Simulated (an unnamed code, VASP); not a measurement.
## Si: VASP beside the unnamed code

```
Si
1.0
     0.00000    0.00000   -3.81651
    -3.30102   -3.30102   -1.90825
   -11.71050    9.50982    1.27217
Si
12
Direct
  0.83639 0.55715 0.25549
  0.14751 0.34973 0.87773
  0.49195 0.45344 0.56661
  0.47870 0.27253 0.25549
  0.78982 0.06511 0.87773
  0.13426 0.16882 0.56661
  0.05763 0.98145 0.05566
  0.36875 0.77404 0.67789
  0.71319 0.87774 0.36677
  0.25746 0.84823 0.45532
  0.60190 0.95193 0.14421
  0.91302 0.74452 0.76644
```

Alike in both runs: task single point; functional LDA; k mesh 9 × 7 × 3; occupations gaussian, width 0.03 eV; no spin polarisation.

```csv
,VASP,unnamed code
version,VASP 6.6.1,unnamed code
potentials or method,"VASP PAW LDA potentials, release 64 (Si)","scalar-relativistic, plane waves, PAW"
plane-wave cutoff (eV),520,420
valence electrons in the cell,48,48
```

VASP gave:

- gap on the k mesh at the Fermi level (eV): none
- pressure (GPa): -1.8
- traceless stress, the component that is largest in VASP (GPa): 1.69
- rms of the force components (eV/Å): 0.376

Task: Estimate the unnamed code's values.

Result: gap on the k mesh at the Fermi level (eV): none; pressure (GPa): -1.8; traceless stress, the component that is largest in VASP (GPa): 1.69; rms of the force components (eV/Å): 0.375.

The unnamed code warns that its potentials were made for another functional, while VASP's fit it. LDA's correlation is that of Perdew and Zunger in VASP and of Perdew and Wang (1992) in the unnamed code. Atom by atom the forces differ by 0.002 eV/Å (rms over components). A gap of «none» marks a metal or a gap that the smearing closes.

Cost of the runs:

- unnamed code: 82 s of wall time on 2 threads of an Arm Neoverse N1, started by `dft run input.yaml --threads 2 --pin off --max-ram 4096MiB --backend cpu --events-out ev --progress --plain --runs-dir out`.

Each run was timed once on a host shared with other jobs, which can slow it. A time includes anything else that the run computed. The unnamed code was a development build.
